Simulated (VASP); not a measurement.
# InSb in VASP: single point with PBE

Aim: the single point of InSb with PBE.

Everything below comes from runs of VASP 6.6.1. Logs are shortened: lines on timing, memory, paths and dates and some standing lists are left out, and cuts for length are marked.

## (1) The cell of the first run

The cell holds a slab with vacuum, 8 atoms: a = 4.692 Å, b = 6.635 Å, c = 21.038 Å, α = 90.00°, β = 90.00°, γ = 90.00°.

## (2) Single point, PBE

INCAR

```
ALGO = Normal
DIPOL = 0.5 0.5 0.500
EDIFF = 1E-6
ENCUT = 400
GGA = PE
GGA_COMPAT = False
IDIPOL = 3
ISIF = 2
ISMEAR = 0
LASPH = True
LCHARG = True
LDIPOL = True
LELF = True
LREAL = False
LVACPOTAV = True
LVHAR = True
LWAVE = False
NBANDS = 46
NELM = 120
NELMDL = -8
PREC = Accurate
SIGMA = 0.03
```

KPOINTS

```
k-points
0
Gamma
  6 4 1
```

POSCAR

```
InSb
1.0
    4.6917906273      0.0000000000      0.0000000000
    0.0000000000      6.6351939098      0.0000000000
    0.0000000000      0.0000000000     21.0376748145
In Sb
4 4
Direct
    0.0000000000      0.0490379027      0.3608175982
    0.5000000000      0.4725733666      0.4361984676
    0.0000000000     -0.0274292846      0.5638022792
    0.5000000000      0.5490305792      0.6391828962
    0.5000000000      0.2541510175      0.3179235365
    0.0000000000      0.7242487828      0.4491812480
    0.5000000000      0.2242438335      0.5508174948
    0.0000000000      0.7541438022      0.6820764796
```

Potentials or basis: VASP PAW PBE potentials, release 64 (In_d, Sb).

The run is started by

```
> cat potpaw_PBE.64/In_d/POTCAR potpaw_PBE.64/Sb/POTCAR > POTCAR
> mpirun -np 1 vasp_std > vasp.out
```

OUTCAR:

```text
EDIFF = 1E-6
   ENCUT = 400
   GGA = PE
   ISIF = 2
   ISMEAR = 0
   LASPH = True
   LREAL = False
   NELM = 120
   NELMDL = -8
   PREC = Accurate

 ion  position               nearest neighbor table
   1  0.000  0.049  0.361-   6 2.85   5 2.86   5 2.86   2 3.99   2 3.99
   2  0.500  0.473  0.436-   5 2.88   6 2.89   6 2.89   7 2.92   1 3.99   1 3.99
   3  0.000  0.973  0.564-   8 2.88   7 2.89   7 2.89   6 2.92   4 3.99   4 3.99
   4  0.500  0.549  0.639-   7 2.85   8 2.86   8 2.86   3 3.99   3 3.99
   5  0.500  0.254  0.318-   1 2.86   1 2.86   2 2.88
   6  0.000  0.724  0.449-   1 2.85   2 2.89   2 2.89   3 2.92
   7  0.500  0.224  0.551-   4 2.85   3 2.89   3 2.89   2 2.92
   8  0.000  0.754  0.682-   4 2.86   4 2.86   3 2.88

  LATTYP: Found a simple orthorhombic cell.
 ALAT       =     4.6917906273
 B/A-ratio  =     1.4142135566
 C/A-ratio  =     4.4839329982

  Lattice vectors:

 A1 = (   4.6917906273,   0.0000000000,   0.0000000000)
 A2 = (   0.0000000000,   6.6351939098,   0.0000000000)
 A3 = (   0.0000000000,   0.0000000000,  21.0376748145)

Analysis of symmetry for initial positions (statically):
=====================================================================
 Subroutine PRICEL returns:
 Original cell was already a primitive cell.

 Routine SETGRP: Setting up the symmetry group for a
 simple orthorhombic supercell.

 Subroutine GETGRP returns: Found  2 space group operations
 (whereof  2 operations were pure point group operations)
 out of a pool of  8 trial point group operations.

The static configuration has the point symmetry C_1h.

Analysis of symmetry for dynamics (positions and initial velocities):
=====================================================================
 Subroutine PRICEL returns:
 Original cell was already a primitive cell.

 Routine SETGRP: Setting up the symmetry group for a
 simple orthorhombic supercell.

 Subroutine GETGRP returns: Found  2 space group operations
 (whereof  2 operations were pure point group operations)
 out of a pool of  8 trial point group operations.

The dynamic configuration has the point symmetry C_1h.

 Subroutine INISYM returns: Found  2 space group operations
 (whereof  2 operations are pure point group operations),
 and found     1 'primitive' translations

----------------------------------------------------------------------------------------

                                     Primitive cell

  volume of cell :     654.9226

  direct lattice vectors                    reciprocal lattice vectors
     4.691790627  0.000000000  0.000000000     0.213138241  0.000000000  0.000000000
     0.000000000  6.635193910  0.000000000     0.000000000  0.150711496  0.000000000
     0.000000000  0.000000000 21.037674815     0.000000000  0.000000000  0.047533770

  length of vectors
     4.691790627  6.635193910 21.037674815     0.213138241  0.150711496  0.047533770

  position of ions in fractional coordinates (direct lattice)
     0.000000000  0.049037903  0.360817598
     0.500000000  0.472573367  0.436198468
     0.000000000  0.972570715  0.563802279
     0.500000000  0.549030579  0.639182896
     0.500000000  0.254151017  0.317923536
     0.000000000  0.724248783  0.449181248
     0.500000000  0.224243833  0.550817495
     0.000000000  0.754143802  0.682076480

  ion indices of the primitive-cell ions
   primitive index   ion index
                 1           1
                 2           2
                 3           3
                 4           4
                 5           5
                 6           6
                 7           7
                 8           8

----------------------------------------------------------------------------------------

 KPOINTS: k-points

Automatic generation of k-mesh.
 Grid dimensions read from file:
 generate k-points for:    6    4    1

 Generating k-lattice:

  Cartesian coordinates                     Fractional coordinates (reciprocal lattice)
     0.035523040  0.000000000  0.000000000     0.166666667  0.000000000  0.000000000
     0.000000000  0.037677874  0.000000000     0.000000000  0.250000000  0.000000000
     0.000000000  0.000000000  0.047533770     0.000000000  0.000000000  1.000000000

  Length of vectors
     0.035523040  0.037677874  0.047533770

  Shift w.r.t. Gamma in fractional coordinates (k-lattice)
     0.000000000  0.000000000  0.000000000

 Subroutine IBZKPT returns following result:
 ===========================================

 Found     12 irreducible k-points:

 Following reciprocal coordinates:
            Coordinates               Weight
  0.000000  0.000000  0.000000      1.000000
  0.166667  0.000000  0.000000      2.000000
  0.333333  0.000000  0.000000      2.000000
  0.500000  0.000000  0.000000      1.000000
  0.000000  0.250000  0.000000      2.000000
  0.166667  0.250000  0.000000      4.000000
  0.333333  0.250000  0.000000      4.000000
  0.500000  0.250000  0.000000      2.000000
  0.000000  0.500000  0.000000      1.000000
  0.166667  0.500000  0.000000      2.000000
  0.333333  0.500000  0.000000      2.000000
  0.500000  0.500000  0.000000      1.000000
   k-points           NKPTS =     12   k-points in BZ     NKDIM =     12   number of bands    NBANDS=     46
   number of dos      NEDOS =    301   number of ions     NIONS =      8
   total plane-waves  NPLWV = 215040
   dimension x,y,z NGX =    32 NGY =   48 NGZ =  140
   dimension x,y,z NGXF=    64 NGYF=   96 NGZF=  280
   ions per type =               4   4
   NGX,Y,Z   is equivalent  to a cutoff of  11.34, 12.03, 11.06 a.u.
   NGXF,Y,Z  is equivalent  to a cutoff of  22.68, 24.05, 22.13 a.u.
 SYSTEM =  unknown system
   PREC   = accura    normal or accurate (medium, high low for compatibility)
   ISTART =      0    job   : 0-new  1-cont  2-samecut
   ICHARG =      2    charge: 1-file 2-atom 10-const
   ISPIN  =      1    spin polarized calculation?
   LNONCOLLINEAR =      F non collinear calculations
   LSORBIT =      F    spin-orbit coupling
   LASPH  =      T    aspherical Exc in radial PAW
   ENCUT  =  400.0 eV  29.40 Ry    5.42 a.u.   7.65 10.82 34.31*2*pi/ulx,y,z
   NELM   =    120;   NELMIN=  2; NELMDL= -8     # of ELM steps
   EDIFF  = 0.1E-05   stopping-criterion for ELM
   LREAL  =      F    real-space projection
[... 7 lines left out ...]
   TEBEG  =    0.0;   TEEND  =   0.0 temperature during run
   PSTRESS=    0.0 pullay stress
   NELECT =      72.0000    total number of electrons
   NUPDOWN=      -1.0000    fix difference up-down
   EMIN   =  10.00;   EMAX   =-10.00  energy-range for DOS
   EFERMI =   0.00;   METHOD = LEGACY
   ISMEAR =     0;   SIGMA  =   0.03  broadening in eV -4-tet -1-fermi 0-gaus
   EFERMI_NEDOS =   21; number of points for ismear=-14 and -15
   IALGO  =     38    algorithm
   IMIX   =      4    mixing-type and parameters
     AMIX     =   0.40;   BMIX     =  1.00
     AMIX_MAG =   1.60;   BMIX_MAG =  1.00
  volume/ion in A,a.u.               =      81.87       552.45
  Fermi-wavevector in a.u.,A,eV,Ry     =   0.784252  1.482022  8.368281  0.615051
  Thomas-Fermi vector in A             =   1.888347
   LORBIT       =      0    0 simple, 1 ext, 2 COOP (PROOUT), +10 PAW based schemes
   GGA     = PE    functional components
   LHFCALC =     F    Hartree Fock is set to
   AEXX    =    0.0000 exact exchange contribution
   IVDW    =     0    specifies the selected vdW correction
   LEPSILON=     F    determine dielectric tensor
   LRPA    =     F    only Hartree local field effects (RPA)
 non-spin polarized calculation
 Gauss-broadening in eV      SIGMA  =   0.03
  energy-cutoff  :      400.00
  volume of cell :      654.92
 maximum number of plane-waves:     11948
 NGX is ok and might be reduce to    32
   NGX = 15   NGY = 21   NGZ = 69

 dipolmoment           0.000000      0.000000      0.000005 electrons x Angstroem

 number of electron      71.9999997 magnetization

 dipolmoment           0.000000      0.000000     -0.000002 electrons x Angstroem

 Free energy of the ion-electron system (eV)
  ---------------------------------------------------
  ext. energy  EPLUGINS =         0.00000000
  ---------------------------------------------------
  free energy    TOTEN  =       -26.44124723 eV

  energy without entropy =      -26.44124723  energy(sigma->0) =      -26.44124723

 E-fermi :  -0.4232     XC(G=0):  -4.3671

 val. band max:       -0.5909313659   @ k =   0.0000   0.0000   0.0000
 cond. band min:       0.1136372672   @ k =   0.0000   0.0000   0.0000
 fundamental gap:      0.7045686331
 Fermi energy:        -0.4232272914

 k-point     1 :       0.0000    0.0000    0.0000
  band No.  band energies     occupation
      1     -15.1997      2.00000
      2     -15.1986      2.00000
      3     -15.1218      2.00000
      4     -15.1218      2.00000
      5     -15.0909      2.00000
      6     -15.0902      2.00000
[... 38 lines left out ...]
     45       2.8712      0.00000
     46       3.1049      0.00000

 k-point     2 :       0.1667    0.0000    0.0000
  band No.  band energies     occupation
      1     -15.1973      2.00000
      2     -15.1961      2.00000
      3     -15.1216      2.00000
      4     -15.1215      2.00000
      5     -15.0925      2.00000
      6     -15.0921      2.00000
[... 38 lines left out ...]
     45       3.0149      0.00000
     46       3.2523      0.00000

 k-point     3 :       0.3333    0.0000    0.0000
  band No.  band energies     occupation
      1     -15.1924      2.00000
      2     -15.1915      2.00000
      3     -15.1209      2.00000
      4     -15.1208      2.00000
      5     -15.0960      2.00000
      6     -15.0960      2.00000
[... 430 lines left out ...]
     45       3.6170      0.00000
     46       3.6171      0.00000

 k-point    12 :       0.5000    0.5000    0.0000
  band No.  band energies     occupation
      1     -15.1870      2.00000
      2     -15.1870      2.00000
      3     -15.1196      2.00000
      4     -15.1196      2.00000
      5     -15.0976      2.00000
      6     -15.0975      2.00000
[... 38 lines left out ...]
     45       3.5717      0.00000
     46       3.5718      0.00000

------------------------ aborting loop because EDIFF is reached ----------------------------------------

  FORCE on cell =-STRESS in cart. coord.  units (eV):
  Direction    XX          YY          ZZ          XY          YZ          ZX
  --------------------------------------------------------------------------------------
  -------------------------------------------------------------------------------------
  Total       -2.0447316     -1.0631363     -0.0204350      0.0000000      0.0000714      0.0000000
  in kB       -5.0021522     -2.6008156     -0.0499914      0.0000000      0.0001747      0.0000000
  external PRESSURE =      -2.5509864 kB  Pullay stress =       0.0000000 kB

 VOLUME and BASIS-vectors are now :
 -----------------------------------------------------------------------------
  energy-cutoff  :      400.00
  volume of cell :      654.92
      direct lattice vectors                 reciprocal lattice vectors
     4.691790627  0.000000000  0.000000000     0.213138241  0.000000000  0.000000000
     0.000000000  6.635193910  0.000000000     0.000000000  0.150711496  0.000000000
     0.000000000  0.000000000 21.037674815     0.000000000  0.000000000  0.047533770

 POSITION                                       TOTAL-FORCE (eV/Angst)
 -----------------------------------------------------------------------------------
      0.00000      0.32538      7.59076         0.000000     -0.006362      0.006033
      2.34590      3.13562      9.17660         0.000000      0.003349      0.003666
      0.00000      6.45320     11.86109         0.000000      0.003288     -0.003746
      2.34590      3.64292     13.44692         0.000000     -0.006395     -0.006146
      2.34590      1.68634      6.68837         0.000000      0.006599     -0.013091
      0.00000      4.80553      9.44973         0.000000     -0.003611     -0.002546
      2.34590      1.48790     11.58792         0.000000     -0.003515      0.002697
      0.00000      5.00389     14.34930         0.000000      0.006647      0.013132
 -----------------------------------------------------------------------------------
    total drift:                                0.000000     -0.000841     -0.000061

  FREE ENERGIE OF THE ION-ELECTRON SYSTEM (eV)
  ---------------------------------------------------
  free  energy   TOTEN  =       -26.4412472309 eV

  energy  without entropy=      -26.4412472309  energy(sigma->0) =      -26.44124723

 vacuum level on the upper side and lower side of the slab         3.984         3.984
```

It took 15 min on 1 thread of Oxide Virtual Turin-like, shared host; peak memory 0.52 GiB.

Results:

```
Free energy            : -26.4412 eV
Largest force          : 0.015 eV/Å
Band gap on the k mesh : 0.70 eV
```

Forces in eV/Å, atoms in the order of the input:
```
In   0.000 -0.006  0.006
In   0.000  0.003  0.004
In   0.000  0.003 -0.004
In   0.000 -0.006 -0.006
Sb   0.000  0.007 -0.013
Sb   0.000 -0.004 -0.003
Sb   0.000 -0.004  0.003
Sb   0.000  0.007  0.013
```

Caveat: semilocal functionals underestimate gaps, and a narrow one can read as zero; spin-orbit coupling is left out, which moves the levels of the heavy elements.
